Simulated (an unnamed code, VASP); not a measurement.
**Na in VASP and in the unnamed code**

File INCAR:

```
PREC = Accurate
ENCUT = 500
EDIFF = 1E-6
ISMEAR = 0
SIGMA = 0.05
LREAL = False
LASPH = True
NELM = 120
ALGO = Normal
ISIF = 2
LWAVE = False
LCHARG = False
GGA = PE
NBANDS = 10
GGA_COMPAT = False
```

File KPOINTS:

```
regular mesh
0
Gamma
  16 16 16
```

File POSCAR:

```
Na
1.0
   -1.9485612423      1.9485612423      1.9485612423
    1.9485612423     -1.9485612423      1.9485612423
    1.9485612423      1.9485612423     -1.9485612423
Na
1
Direct
    0.0000000000      0.0000000000      0.0000000000
```

Input for the unnamed code:

```yaml
crystal:
  lattice:
    - [-1.9485612423, 1.9485612423, 1.9485612423]
    - [1.9485612423, -1.9485612423, 1.9485612423]
    - [1.9485612423, 1.9485612423, -1.9485612423]
  atoms:
    - { symbol: Na, position: [0.0, 0.0, 0.0] }
basis:
  ecutwfc: 420
  ecutrho_ratio: 4
kpoints:
  mp_grid: { grid: [16, 16, 16] }
hamiltonian:
  xc: pbe
scf:
  occupations: { method: gaussian, width: 0.05 }
output:
  forces: true
  stress: true
  eigenvalues: true
```

Alike in both runs: task single point; functional PBE; k mesh 16 × 16 × 16; occupations gaussian, width 0.05 eV; no spin polarisation.

|  | VASP | unnamed code |
| --- | --- | --- |
| version | VASP 6.6.1 | unnamed code |
| potentials or method | VASP PAW PBE potentials, release 64 (Na_pv) | scalar-relativistic, plane waves, PAW |
| plane-wave cutoff (eV) | 500 | 420 |
| valence electrons in the cell | 7 | 9 |

```csv
,VASP,unnamed code,unnamed code less VASP
gap on the k mesh at the Fermi level (eV),none,none,-
pressure (GPa),2.5,2.6,+0.07
```

A gap of «none» marks a metal or a gap that the smearing closes. The functional is the same, so the differences come from potentials, cutoffs and numerics. VASP's potentials hold 7 valence electrons a cell and the unnamed code's 9, so a difference there can come from the potentials and not from the codes.

Cost of the runs:

|  | VASP | unnamed code |
| --- | --- | --- |
| wall time | not given | 2.1 s |
| run on | 1 core | 1 thread |
| processor | Intel Xeon (Emerald Rapids) | Arm Neoverse V1 |
| launch command | `mpirun -np 1 vasp_std > vasp.out` | `dft run input.yaml --threads 1 --pin off --max-ram 2560MiB --backend cpu --events-out ev --progress --plain --runs-dir out` |

Each time is that of a single run on a shared host, so it is rough. A run may also have computed things that aren't shown. The unnamed code was a development build. These times show the scale of the cost.
